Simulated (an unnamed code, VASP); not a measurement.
## K2TiI6O18: VASP beside the unnamed code

```
K Ti I O
1.0
     5.63515    3.25346    3.78380
    -5.63515    3.25346    3.78380
     0.00000   -6.50691    3.78380
K Ti I O
2 1 6 18
Direct
  0.16362 0.16362 0.16362
  0.83638 0.83638 0.83638
  0.50000 0.50000 0.50000
  0.70914 0.12831 0.33652
  0.33652 0.70914 0.12831
  0.12831 0.33652 0.70914
  0.29086 0.87169 0.66348
  0.66348 0.29086 0.87169
  0.87169 0.66348 0.29086
  0.55540 0.30527 0.33010
  0.33010 0.55540 0.30527
  0.30527 0.33010 0.55540
  0.44460 0.69473 0.66990
  0.66990 0.44460 0.69473
  0.69473 0.66990 0.44460
  0.91440 0.28787 0.37880
  0.37880 0.91440 0.28787
  0.28787 0.37880 0.91440
  0.08560 0.71213 0.62120
  0.62120 0.08560 0.71213
  0.71213 0.62120 0.08560
  0.68380 0.07277 0.09550
  0.09550 0.68380 0.07277
  0.07277 0.09550 0.68380
  0.31620 0.92723 0.90450
  0.90450 0.31620 0.92723
  0.92723 0.90450 0.31620
```

Alike in both runs: task electric field gradients; functional PBE; k mesh 3 × 3 × 3; occupations fermi-dirac, width 0.02 eV; no spin polarisation.

|  | VASP | unnamed code |
| --- | --- | --- |
| version | VASP 6.6.1 | unnamed code |
| potentials or method | VASP PAW PBE potentials, release 64 (K_sv, Ti_sv, I, O) | plane-wave PAW, scalar-relativistic |
| plane-wave cutoff (eV) | 520 | 420 |
| valence electrons in the cell | 180 | 240 |

VASP gave:

- gap on the k mesh at the Fermi level (eV): 2.86
- pressure (GPa): 5.7
- traceless stress, the component that is largest in VASP (GPa): 0.47
- rms of the force components (eV/Å): 0.495
- size of Vzz on the site where it differs most (V/Å²): 534.7

**Question.** Which values does the unnamed code return?

**Answer.** gap on the k mesh at the Fermi level (eV): 2.87; pressure (GPa): 6.0; traceless stress, the component that is largest in VASP (GPa): 0.50; rms of the force components (eV/Å): 0.517; size of Vzz on the site where it differs most (V/Å²): 542.1.

Atom by atom the forces differ by 0.038 eV/Å (rms over components). VASP's potentials hold 180 valence electrons a cell and the unnamed code's 240, so a difference there can come from the potentials and not from the codes.

Spin-orbit coupling is off throughout.

Run times:

|  | VASP | unnamed code |
| --- | --- | --- |
| wall time | not given | 7.0 min |
| run on | 1 core | 1 thread |
| processor | Intel Xeon 8481C | Arm Neoverse V1 |
| launch command | `mpirun -np 1 vasp_std > vasp.out` | `dft run input.yaml --threads 1 --pin off --max-ram 3072MiB --backend cpu --events-out ev --progress --plain --runs-dir out` |

Each time is that of a single run on a host shared with other jobs, which can slow it. A run may also have computed things that aren't shown. The unnamed code was a development build.
